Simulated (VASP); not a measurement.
Here is a VASP 6.6.1 calculation.

The input INCAR:

```
SYSTEM = Bi2Se3
PREC = Accurate ; ENCUT = 520
EDIFF = 1E-7 ; ISMEAR = 0
SIGMA = 0.1 ; LREAL = .False.
LASPH = .True. ; NELM = 60
ALGO = Normal ; ISIF = 2
LWAVE = .False. ; LCHARG = .False.
GGA = PE ; IVDW = 12
NBANDS = 32
```

Contents of KPOINTS:

```
regular mesh
0
Gamma
  6 6 6
  0 0 0
```

The input POSCAR:

```
Bi2Se3
1.0
    2.0750243384      1.1980158604      9.4233162499
   -2.0750243384      1.1980158604      9.4233162499
    0.0000000000     -2.3960317207      9.4233162499
Bi Se
2 3
Direct
    0.4011588665      0.4011588665      0.4011588665
    0.5988411335      0.5988411335      0.5988411335
    0.0000000000      0.0000000000      0.0000000000
    0.2099420281      0.2099420281      0.2099420281
    0.7900579719      0.7900579719      0.7900579719
```

Potentials or basis: VASP PAW PBE potentials, release 64 (Bi_d, Se).

Run with:

```console
$ cat potpaw_PBE.64/Bi_d/POTCAR potpaw_PBE.64/Se/POTCAR > POTCAR
$ mpirun -np 1 vasp_std > vasp.out
```

(1) Predict the largest force.

(2) Estimate the band gap on the k mesh.

Answers

(1) 0.023 eV/Å.

(2) 0.14 eV.

Caveat: spin-orbit coupling is left out, which moves the levels of the heavy elements.

Timing: the PBE+D3(BJ) single point behind this (5 atoms in its input) needed 31 min (wall time) on one MPI rank of Intel Xeon 8259CL. The host was shared with other jobs, which can slow a run.
